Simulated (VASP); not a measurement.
# BP (Imm2) in VASP: notebook, part 2 of 2

VASP 6.6.1. The steps go on from the part before.

## (4) Single point, LDA (strain -0.0100 x Voigt [0, 0, 0, 0, 1, 0])

File INCAR:

```
SYSTEM = BP
PREC = Accurate
ENCUT = 520
EDIFF = 1E-6
ISMEAR = 0
SIGMA = 0.05
LREAL = .False.
LASPH = .True.
NELM = 100
ALGO = Normal
ISIF = 2
LWAVE = .False.
LCHARG = .False.
NBANDS = 11
```

File KPOINTS:

```
Automatic mesh
0
Gamma
  10 10 10
  0 0 0
```

File POSCAR:

```
BP
1.0
   -0.0113450000      2.2690000000      2.2690000000
    2.2576550000      0.0000000000      2.2576550000
    2.2690000000      2.2690000000     -0.0113450000
B P
1 1
Direct
    0.0000000000      0.0000000000      0.0000000000
    0.7500000000      0.7500000000      0.7500000000
```

Potentials or basis: VASP PAW LDA potentials, release 64 (B, P).

The run is started by

```
cat potpaw_LDA.64/B/POTCAR potpaw_LDA.64/P/POTCAR > POTCAR
mpirun -np 1 vasp_std > vasp.out
```

OUTCAR:

```text
SYSTEM = BP
   PREC = Accurate
   ENCUT = 520
   EDIFF = 1E-6
   ISMEAR = 0
   LREAL = .False.
   LASPH = .True.
   NELM = 100
   ISIF = 2

 ion  position               nearest neighbor table
   1  0.000  0.000  0.000-   2 1.96   2 1.96   2 1.97   2 1.97
   2  0.750  0.750  0.750-   1 1.96   1 1.96   1 1.97   1 1.97

  LATTYP: Found a body centered orthorhombic cell.
 ALAT       =     3.1928063202
 B/A-ratio  =     1.0100502513
 C/A-ratio  =     1.4213201632

  Lattice vectors:

 A1 = (   2.2690000000,  -2.2690000000,  -0.0113450000)
 A2 = (  -2.2690000000,  -2.2690000000,   0.0113450000)
 A3 = (   0.0113450000,   2.2690000000,  -2.2690000000)

Analysis of symmetry for initial positions (statically):
=====================================================================
 Subroutine PRICEL returns:
 Original cell was already a primitive cell.

 Routine SETGRP: Setting up the symmetry group for a
 body centered orthorhombic supercell.

 Subroutine GETGRP returns: Found  4 space group operations
 (whereof  4 operations were pure point group operations)
 out of a pool of  8 trial point group operations.

The static configuration has the point symmetry C_2v.

Analysis of symmetry for dynamics (positions and initial velocities):
=====================================================================
 Subroutine PRICEL returns:
 Original cell was already a primitive cell.

 Routine SETGRP: Setting up the symmetry group for a
 body centered orthorhombic supercell.

 Subroutine GETGRP returns: Found  4 space group operations
 (whereof  4 operations were pure point group operations)
 out of a pool of  8 trial point group operations.

The dynamic configuration has the point symmetry C_2v.

 Subroutine INISYM returns: Found  4 space group operations
 (whereof  4 operations are pure point group operations),
 and found     1 'primitive' translations

----------------------------------------------------------------------------------------
[... 115 lines left out ...]
  Fermi-wavevector in a.u.,A,eV,Ry     =   1.145330  2.164360 17.847860  1.311781
  Thomas-Fermi vector in A             =   2.282019
   LORBIT       =      0    0 simple, 1 ext, 2 COOP (PROOUT), +10 PAW based schemes
   GGA     = CA    functional components
   LHFCALC =     F    Hartree Fock is set to
   AEXX    =    0.0000 exact exchange contribution
   IVDW    =     0    specifies the selected vdW correction
   LEPSILON=     F    determine dielectric tensor
   LRPA    =     F    only Hartree local field effects (RPA)
 non-spin polarized calculation
 Gauss-broadening in eV      SIGMA  =   0.05
  energy-cutoff  :      520.00
  volume of cell :       23.36
 maximum number of plane-waves:       638
   NGX = 11   NGY = 11   NGZ = 11

 number of electron       8.0000000 magnetization

 Free energy of the ion-electron system (eV)
  ---------------------------------------------------
  ext. energy  EPLUGINS =         0.00000000
  ---------------------------------------------------
  free energy    TOTEN  =       -14.38570255 eV

  energy without entropy =      -14.38570255  energy(sigma->0) =      -14.38570255

 E-fermi :   7.6167     XC(G=0): -11.0881

 val. band max:        7.4193347500   @ k =   0.0000   0.0000   0.0000
 cond. band min:       8.5871615854   @ k =   0.4000   0.0000   0.4000
 fundamental gap:      1.1678268354
 Fermi energy:         7.6167496104

 k-point     1 :       0.0000    0.0000    0.0000
  band No.  band energies     occupation
      1      -7.9843      2.00000
      2       7.3940      2.00000
      3       7.4050      2.00000
      4       7.4193      2.00000
      5      10.6827      0.00000
      6      10.7800      0.00000
      7      10.8878      0.00000
      8      14.7808      0.00000
      9      18.6648      0.00000
     10      19.5879      0.00000
     11      19.5894      0.00000
[... 309 lines left out ...]
 k-point    24 :      -0.3000    0.2000    0.0000
  band No.  band energies     occupation
      1      -5.1333      2.00000
      2       0.4442      2.00000
      3       2.7897      2.00000
      4       5.5048      2.00000
      5      11.2602      0.00000
      6      13.5037      0.00000
      7      14.3224      0.00000
      8      16.5893      0.00000
      9      17.7388      0.00000
     10      19.9510      0.00000
     11      24.2558      0.00000

 [... further k-points ...]
[... 5 lines left out ...]
  --------------------------------------------------------------------------------------
  -------------------------------------------------------------------------------------
  Total       -0.7721892     -0.7748235     -0.7721892     -0.0000000      0.0000000      0.2918738
  in kB      -52.9555730    -53.1362290    -52.9555730     -0.0000000      0.0000000     20.0162676
  external PRESSURE =     -53.0157917 kB  Pullay stress =       0.0000000 kB

 VOLUME and BASIS-vectors are now :
 -----------------------------------------------------------------------------
  energy-cutoff  :      520.00
  volume of cell :       23.36
      direct lattice vectors                 reciprocal lattice vectors
    -0.011345000  2.269000000  2.269000000    -0.219265067  0.220361393  0.219265067
     2.257655000  0.000000000  2.257655000     0.221468736 -0.220361393  0.221468736
     2.269000000  2.269000000 -0.011345000     0.219265067  0.220361393 -0.219265067

 POSITION                                       TOTAL-FORCE (eV/Angst)
 -----------------------------------------------------------------------------------
      0.00000      0.00000      0.00000        -0.000000      0.066954     -0.000000
      3.38648      3.40350      3.38648         0.000000     -0.066954      0.000000
 -----------------------------------------------------------------------------------
    total drift:                               -0.000000     -0.000038     -0.000000

  FREE ENERGIE OF THE ION-ELECTRON SYSTEM (eV)
  ---------------------------------------------------
  free  energy   TOTEN  =       -14.3857025491 eV

  energy  without entropy=      -14.3857025491  energy(sigma->0) =      -14.38570255
```

OSZICAR:

```text
N       E                     dE             d eps       ncg     rms          rms(c)
DAV:   1     0.763600684009E+01    0.76360E+01   -0.39345E+03  3762   0.650E+02
DAV:   2    -0.145932249644E+02   -0.22229E+02   -0.21361E+02  4910   0.109E+02
DAV:   3    -0.152086622078E+02   -0.61544E+00   -0.61396E+00  4757   0.161E+01
DAV:   4    -0.152110875541E+02   -0.24253E-02   -0.24250E-02  4308   0.120E+00
DAV:   5    -0.152111009767E+02   -0.13423E-04   -0.13423E-04  4693   0.891E-02    0.734E+00
DAV:   6    -0.145105735461E+02    0.70053E+00   -0.16097E+00  4293   0.542E+00    0.386E+00
DAV:   7    -0.143983392433E+02    0.11223E+00   -0.24985E-01  4684   0.250E+00    0.128E+00
DAV:   8    -0.143856630052E+02    0.12676E-01   -0.31039E-02  4401   0.943E-01    0.219E-01
DAV:   9    -0.143857048587E+02   -0.41854E-04   -0.80475E-04  4386   0.197E-01    0.152E-01
DAV:  10    -0.143857007529E+02    0.41058E-05   -0.12934E-04  4185   0.648E-02    0.342E-02
DAV:  11    -0.143857030453E+02   -0.22925E-05   -0.68369E-06  4657   0.135E-02    0.392E-02
DAV:  12    -0.143857025491E+02    0.49623E-06   -0.25044E-06  2520   0.662E-03
   1 F= -.14385703E+02 E0= -.14385703E+02  d E =-.531732E-11
```

Wall time 12 s (1 thread of Intel Xeon 6975P-C (Granite Rapids), shared host); peak memory 0.15 GiB.

Results:

```
Free energy            : -14.3857 eV
Pressure               : -5.3 GPa
Largest force          : 0.067 eV/Å
Band gap on the k mesh : 1.17 eV, indirect (least direct gap 3.26 eV)
```

Forces in eV/Å, atoms in the order of the input:
```
B    0.000  0.067  0.000
P    0.000 -0.067  0.000
```

Levels at points of the mesh, in eV from the valence-band top:
```csv
k point,band 1,band 2,band 3,band 4,band 5,band 6,band 7,band 8
"(0.00, 0.00, 0.00)",-15.40,-0.03,-0.01,0.00,3.26,3.36,3.47,7.36
"(0.50, 0.00, 0.00)",-12.12,-9.02,-1.73,-1.73,3.83,4.64,4.75,9.94
"(0.00, 0.50, 0.00)",-12.03,-9.03,-1.80,-1.79,3.70,4.59,4.70,9.87
"(0.50, 0.50, 0.00)",-10.57,-8.50,-4.12,-4.12,1.29,1.54,11.98,11.98
"(0.50, 0.00, 0.50)",-10.57,-8.50,-4.19,-4.05,1.26,1.57,11.95,12.02
```

Caveat: the cell differs from its parent crystal (strain -0.0100 x Voigt [0, 0, 0, 0, 1, 0]). A k mesh can miss the band edges.

## (5) Overview

| cell | gap on the mesh (eV) | pressure (GPa) | largest force (eV/Å) |
| --- | --- | --- | --- |
| a = 3.209, b = 3.177 Å, angles 60.3, 60.7, 60.3°, 2 atoms | 1.13 | -5.2 | 0.13 |
| a = 3.209, b = 3.233 Å, angles 59.8, 59.5, 59.8°, 2 atoms | 1.15 | -5.3 | 0.10 |
| a = 3.209, b = 3.193 Å, angles 60.2, 60.3, 60.2°, 2 atoms | 1.17 | -5.3 | 0.07 |

Alike in all rows: task single point; level LDA; potentials or basis VASP PAW LDA potentials, release 64 (B, P); no spin polarisation; k mesh 10 × 10 × 10; cutoff (eV) 520; smearing gaussian 0.05 eV.

Total energies depend on the potentials used, so only differences within one code and one set of settings carry meaning.
